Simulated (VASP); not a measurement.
MgI2: single point with PBEsol

The system is MgI2.

```
CELL_PARAMETERS angstrom
4.08873 0.00000 0.00000
-2.04437 3.54095 0.00000
0.00000 0.00000 7.06352
ATOMIC_POSITIONS crystal
Mg 0.00000 0.00000 0.00000
I 0.33333 0.66667 0.23835
I 0.66667 0.33333 0.76165
```

This cell differs from its parent crystal: in-plane strain -0.01, then relaxed in part.

```json
{
  "Program": "VASP 6.6.1",
  "Task": "single point",
  "Functional": "PBEsol",
  "Potentials or basis": "VASP PAW PBE potentials, release 64 (Mg, I)",
  "Cutoff": "600 eV",
  "k mesh": "6 × 6 × 4",
  "Occupations": "gaussian, width 0.01 eV",
  "Spin": "no spin polarisation"
}
```

The pressure is 0.4 GPa and the largest force is 0.004 eV/Å. The band gap on the k mesh is 3.50 eV (least direct gap 3.71 eV).

Forces in eV/Å, atoms in the order of the input:
```
Mg   0.000  0.000  0.000
I    0.000  0.000 -0.004
I    0.000  0.000  0.004
```

Stress tensor (GPa, compression positive):
```
 0.56  0.00  0.00
 0.00  0.56  0.00
 0.00  0.00 -0.02
```

Levels at points of the mesh, in eV from the valence-band top:
```tsv
k point	band 4	band 5	band 6	band 7	band 8	band 9	band 10	band 11	band 12	band 13
(0.00, 0.00, 0.00)	-0.35	-0.35	-0.19	0.00	0.00	3.71	4.78	6.77	6.77	7.13
(0.50, 0.00, 0.00)	-3.01	-1.91	-1.33	-0.96	-0.47	3.61	5.22	5.34	7.01	7.65
(0.00, 0.00, 0.50)	-1.51	-0.28	-0.28	-0.08	-0.08	4.71	4.84	6.63	6.63	7.87
(0.50, 0.00, 0.50)	-3.31	-1.29	-1.20	-0.88	-0.66	3.50	5.06	5.42	5.93	7.68
```

Run time: 41 s on 1 thread of Intel Xeon 8481C, on a shared host, peak memory 0.26 GiB.

Caveat: the cell differs from its parent crystal (in-plane strain -0.01, then relaxed in part); the PAW data sets were made with another functional, which shifts forces and pressure a little; spin-orbit coupling is left out, which moves the levels of the heavy elements; this functional lacks dispersion, which binds layers or chains, so the pressure and a relaxed spacing across them are unreliable. A k mesh can miss the band edges.
